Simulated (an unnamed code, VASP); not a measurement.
## Rh in VASP and in the unnamed code

The input INCAR:

```
SYSTEM = Rh
ALGO = Fast
EDIFF = 1E-7
ENCUT = 520
GGA = CA
ISIF = 2
ISMEAR = 0
LASPH = .True.
LCHARG = .False.
LREAL = .False.
LWAVE = .False.
NBANDS = 38
NELM = 80
PREC = Accurate
SIGMA = 0.15
```

The input KPOINTS:

```
k-points
0
Gamma
  18 18 6
  0 0 0
```

File POSCAR:

```
Rh
1.0
    2.5112415168      0.0000000000      0.0000000000
   -1.2556207584      2.5121626075      0.0000000000
    0.0000000000      0.0000000000      8.3488068906
Rh
4
Direct
    0.0000000000      0.0000000000      0.0000000000
    0.3333333333      0.6666666667      0.2500000000
    0.0000000000      0.0000000000      0.5000000000
    0.6666666667      0.3333333333      0.7500000000
```

Input for the unnamed code:

```yaml
crystal:
  lattice:
    - [2.5112415168, 0.0, 0.0]
    - [-1.2556207584, 2.5121626075, 0.0]
    - [0.0, 0.0, 8.3488068906]
  atoms:
    - { symbol: Rh, position: [0.0, 0.0, 0.0] }
    - { symbol: Rh, position: [0.3333333333, 0.6666666667, 0.25] }
    - { symbol: Rh, position: [0.0, 0.0, 0.5] }
    - { symbol: Rh, position: [0.6666666667, 0.3333333333, 0.75] }
basis:
  ecutwfc: 420
kpoints:
  mp_grid: { grid: [18, 18, 6] }
hamiltonian:
  xc: lda
  pseudopotentials: { kind: paw, paw: { folder: soft_1 } }
scf:
  occupations: { method: gaussian, width: 0.15 }
output:
  forces: true
  stress: true
  eigenvalues: true
  write_density: true
  write_potential: true
  elf: true
  volumetric_format: npy
```

Change from the starting cell: strain +e along x and -e along y -0.0733, strain +e along z and -e/2 along x and y -0.0367.

Alike in both runs: task single point; functional LDA; k mesh 18 × 18 × 6; occupations gaussian, width 0.15 eV; no spin polarisation.

|  | VASP | unnamed code |
| --- | --- | --- |
| version | VASP 6.6.1 | unnamed code |
| potentials or method | VASP PAW LDA potentials, release 64 (Rh_pv), cutoff 520 eV | scalar-relativistic, plane waves, PAW |
| valence electrons in the cell | 60 | 68 |

The unnamed code gave:

```
gap on the k mesh at the Fermi level (eV)                     : none
pressure (GPa)                                                : 8.4
traceless stress, the component that is largest in VASP (GPa) : -27.94
rms of the force components (eV/Å)                            : 0.171
```

Task: Estimate VASP's values.

Result: gap on the k mesh at the Fermi level (eV): none; pressure (GPa): 9.3; traceless stress, the component that is largest in VASP (GPa): -28.09; rms of the force components (eV/Å): 0.174.

LDA's correlation is that of Perdew and Zunger in VASP and of Perdew and Wang (1992) in the unnamed code. Atom by atom the forces differ by 0.003 eV/Å (rms over components). A gap of «none» marks a metal or a gap that the smearing closes. VASP's potentials hold 60 valence electrons a cell and the unnamed code's 68, so a difference there can come from the potentials and not from the codes.

How long it took:

- unnamed code: 44 s of wall time on 2 threads of an Arm Neoverse N1, started by `dft run input.yaml --threads 2 --pin off --max-ram 4096MiB --backend cpu --events-out ev --progress --plain --runs-dir out`.

Each time is that of a single run on a host shared with other jobs, which can slow it. A time includes anything else that the run computed. The unnamed code was a development build. These times show the scale of the cost.
